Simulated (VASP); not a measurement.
A run of VASP 6.6.1 is set up as follows.

The input INCAR:

```
SYSTEM = La2O3
PREC = Accurate
ENCUT = 600
EDIFF = 1E-6
ISMEAR = 0
SIGMA = 0.01
LREAL = .False.
LASPH = .True.
NELM = 100
ALGO = Normal
ISIF = 3
LWAVE = .False.
LCHARG = .False.
GGA = PE
IBRION = 2
NSW = 80
EDIFFG = -0.005
```

File KPOINTS:

```
regular mesh
0
Gamma
  8 8 5
  0 0 0
```

File POSCAR:

```
La2O3
1.0
    3.9307779000      0.0000000000      0.0000000000
   -1.9653889000      3.4041535000      0.0000000000
    0.0000000000      0.0000000000      6.1119535000
La O
2 3
Direct
    0.6666666700      0.3333333300      0.7537643200
    0.3333333300      0.6666666700      0.2462356800
    0.6666666700      0.3333333300      0.3541093500
    0.3333333300      0.6666666700      0.6458906500
    0.0000000000      0.0000000000      0.0000000000
```

Potentials or basis: VASP PAW PBE potentials, release 64 (La, O).

Launch:

```bash
$ cat potpaw_PBE.64/La/POTCAR potpaw_PBE.64/O/POTCAR > POTCAR
$ mpirun -np 1 vasp_std > vasp.out
```

Task: What does it give for the relaxed cell?

Result: a = 3.937 Å, b = 3.937 Å, c = 6.179 Å, α = 90.00°, β = 90.00°, γ = 120.00°.

Task: Predict the band gap on the k mesh.

Result: 3.89 eV (least direct gap 4.07 eV).

Task: What does it give for the relaxed volume?

Result: 16.59 Å³/atom.

Final structure:
```
La O
1.0
     3.93676    0.00000    0.00000
    -1.96838    3.40934    0.00000
     0.00000    0.00000    6.17928
La O
2 3
Direct
  0.66667 0.33333 0.75270
  0.33333 0.66667 0.24730
  0.66667 0.33333 0.35466
  0.33333 0.66667 0.64534
  0.00000 0.00000 0.00000
```

Caveat: spin-orbit coupling is left out, which moves the levels of the heavy elements. A k mesh can miss the band edges.

The PBE cell relaxation behind this (5 atoms in its input) took 7 min on one MPI rank of AMD EPYC 9R45 (Zen 5). The host was shared with other jobs.
